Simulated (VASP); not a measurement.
Set up this calculation in VASP 6.6.1, as the native input.

| Quantity | Value |
| --- | --- |
| Task | single point |
| Functional | PBEsol |
| Potentials or basis | VASP PAW PBE potentials, release 64 (Hf_pv, H) |
| Cutoff | 500 eV |
| k mesh | 7 × 7 × 7 |
| Occupations | fermi-dirac, width 0.05 eV |
| Spin | no spin polarisation |
| Dipole correction | no |
| Further INCAR settings | ALGO = Normal; EDIFF = 1e-06; NBANDS = 13 |

The structure of HfH2 lies in POSCAR:

```
HfH2
1.0
   -1.7277697259      1.7277697259      2.1296346029
    1.7277697259     -1.7277697259      2.1296346029
    1.7277697259      1.7277697259     -2.1296346029
Hf H
1 2
Direct
    0.0000000000      0.0000000000      0.0000000000
    0.7500000000      0.2500000000      0.5000000000
    0.2500000000      0.7500000000      0.5000000000
```

One way to write it, as run:

INCAR

```
  PREC = Accurate
  ENCUT = 500
  EDIFF = 1E-6
  ISMEAR = -1
  SIGMA = 0.05
  LREAL = F
  LASPH = T
  NELM = 120
  ALGO = Normal
  ISIF = 2
  LWAVE = F
  LCHARG = F
  GGA = PS
  NBANDS = 13
  GGA_COMPAT = F
```

KPOINTS

```
regular mesh
0
Gamma
  7 7 7
```

Potentials or basis: VASP PAW PBE potentials, release 64 (Hf_pv, H).

Launch:

```bash
$ cat potpaw_PBE.64/Hf_pv/POTCAR potpaw_PBE.64/H/POTCAR > POTCAR
$ mpirun -np 1 vasp_std > vasp.out
```

Results of the run:

```
Pressure               : -0.7 GPa
Band gap on the k mesh : zero (bands 6 and 7 overlap by 0.68 eV)
```

Caveat: the PAW data sets were made with another functional, which shifts forces and pressure a little; spin-orbit coupling is left out, which moves the levels of the heavy elements.

Run time: 8.4 s on 1 thread of Intel Xeon 8481C, with other jobs on the host, peak memory 0.15 GiB.
